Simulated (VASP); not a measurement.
A run of VASP 6.6.1 is set up as follows.

File INCAR:

```
  PREC = Accurate
  ENCUT = 1340
  EDIFF = 1E-6
  ISMEAR = -1
  SIGMA = 0.02
  LREAL = F
  LASPH = T
  NELM = 120
  ALGO = Normal
  ISIF = 2
  LWAVE = F
  LCHARG = F
  NBANDS = 26
  GGA_COMPAT = F
```

The input KPOINTS:

```
Automatic mesh
0
Gamma
  12 12 4
```

File POSCAR:

```
ZnO
1.0
    3.1870067972      0.0000000001      0.0000000000
   -1.5935033987      2.7600288484      0.0000000000
    0.0000000000      0.0000000000      5.1529526200
Zn O
2 2
Direct
    0.3333333333      0.6666666667     -0.0017023416
    0.6666666667      0.3333333333      0.4982976584
    0.3333333333      0.6666666667      0.3767023416
    0.6666666667      0.3333333333      0.8767023416
```

Potentials or basis: VASP PAW LDA potentials, release 64 (Zn, O_h).

Command:

```sh
$ cat potpaw_LDA.64/Zn/POTCAR potpaw_LDA.64/O_h/POTCAR > POTCAR
$ mpirun -np 1 vasp_std > vasp.out
```

Task: What does it give for the band gap on the k mesh?

Result: 0.81 eV.

Task: Estimate the pressure.

Result: 1.1 GPa.

Timing: the LDA single point behind this (4 atoms in its input) took 3 min of wall time on one MPI rank of Intel Xeon 6975P-C (Granite Rapids). The host was shared, so the time is rough.
